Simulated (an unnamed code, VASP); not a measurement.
**CaCoC4N4 in VASP and in the unnamed code**

```
CELL_PARAMETERS angstrom
6.45578 0.00000 0.00000
0.00000 6.45578 0.00000
0.00000 0.00000 6.45578
ATOMIC_POSITIONS crystal
Ca 0.00000 0.00000 0.00000
Co 0.50000 0.50000 0.50000
C 0.22369 0.22369 0.22369
C 0.22369 0.77631 0.77631
C 0.77631 0.22369 0.77631
C 0.77631 0.77631 0.22369
N 0.32834 0.32834 0.32834
N 0.32834 0.67166 0.67166
N 0.67166 0.32834 0.67166
N 0.67166 0.67166 0.32834
```

Alike in both runs: functional PBE; k mesh 4 × 4 × 4; occupations gaussian, width 0.1 eV; collinear spin.

The unnamed code relaxed the structure, and its values are those at the end. VASP's run is a single point on that final structure, the one shown.

|  | VASP | unnamed code |
| --- | --- | --- |
| version | VASP 6.6.1 | unnamed code |
| potentials or method | VASP PAW PBE potentials, release 64 (Ca_sv, Co, C, N) | scalar-relativistic, plane waves, PAW |
| plane-wave cutoff (eV) | 520 | 420 |
| valence electrons in the cell | 55 | 63 |

|  | VASP | unnamed code | unnamed code less VASP |
| --- | --- | --- | --- |
| gap on the k mesh at the Fermi level (eV) | 1.53 | 1.53 | -0.002 |
| least direct gap on the mesh (eV) | 1.53 | 1.53 | -0.002 |
| pressure (GPa) | 0.3 | 0.0 | -0.33 |
| rms of the force components (eV/Å) | 0.186 | 0.008 | -0.1787 |
| net moment per atom (μB) | 0.30 | 0.30 | 0.000 |
| size of the moment on the site where the two differ most (μB) | 2.47 | 2.27 | -0.201 |

Site moments also hang on the region over which each program counts them. One of these differences is far larger than is usual between the two programs; its cause wasn't traced. With one functional, cell and mesh, what is left measures potentials, basis and numerics. VASP's potentials hold 55 valence electrons a cell and the unnamed code's 63, so a difference there can come from the potentials and not from the codes.

Noted on VASP's run: the standard files for N, O and F lose accuracy on very short bonds.

Cost of the runs:

|  | VASP | unnamed code |
| --- | --- | --- |
| wall time | not given | 160 s |
| run on | 1 core | 1 thread |
| processor | Intel Xeon 6975P-C (Granite Rapids) | Intel Xeon Platinum 8488C (Sapphire Rapids) |
| launch command | `mpirun -np 1 vasp_std > vasp.out` | `dft run input.yaml --threads 1 --pin off --max-ram 2560MiB --backend cpu --events-out ev --progress --plain --runs-dir out` |

Each time is that of a single run on a shared host, so it is rough. The unnamed code's time covers its whole relaxation, of 9 steps. The unnamed code was a development build.
